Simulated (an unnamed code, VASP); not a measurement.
One calculation of ZnO, two programs

```
Zn O
1.0
     3.23534    0.00000    0.00000
    -1.61767    2.80189    0.00000
     0.00000    0.00000    5.21095
Zn O
2 2
Cartesian
  0.0000 1.8679 -0.0122
  1.6177 0.9340 2.5932
  0.0000 1.8679 1.9663
  1.6177 0.9340 4.5718
```

Alike in both runs: task single point; functional r2SCAN; k mesh 12 × 12 × 6; no spin polarisation.

|  | VASP | unnamed code |
| --- | --- | --- |
| version | VASP 6.6.1 | unnamed code |
| potentials or method | VASP PAW PBE potentials, release 64 (Zn, O) | plane waves, PAW |
| plane-wave cutoff (eV) | 520 | 500 |
| occupations | gaussian, width 0.01 eV | fixed |
| valence electrons in the cell | 36 | 36 |

```tsv
	VASP	unnamed code	unnamed code less VASP
gap on the k mesh at the Fermi level (eV)	1.23	1.24	+0.003
pressure (GPa)	1.0	0.0	-1.04
traceless stress, the component that is largest in VASP (GPa)	0.06	0.00	-0.055
```

VASP's potentials were made for PBE, not for r2SCAN.

Time and hardware:

|  | VASP | unnamed code |
| --- | --- | --- |
| wall time | not given | 21 s |
| run on | 1 core | 2 threads |
| processor | Intel Xeon 6975P-C (Granite Rapids) | Arm Neoverse N1 |
| launch command | `mpirun -np 1 vasp_std > vasp.out` | `dft run input.yaml --threads 2 --pin off --max-ram 2211MiB --backend cpu --events-out ev --progress --plain --runs-dir out` |

Each run was timed once on a shared host, so it is rough. A run may also have computed things that aren't shown. The unnamed code was a development build. These times show the scale of the cost.
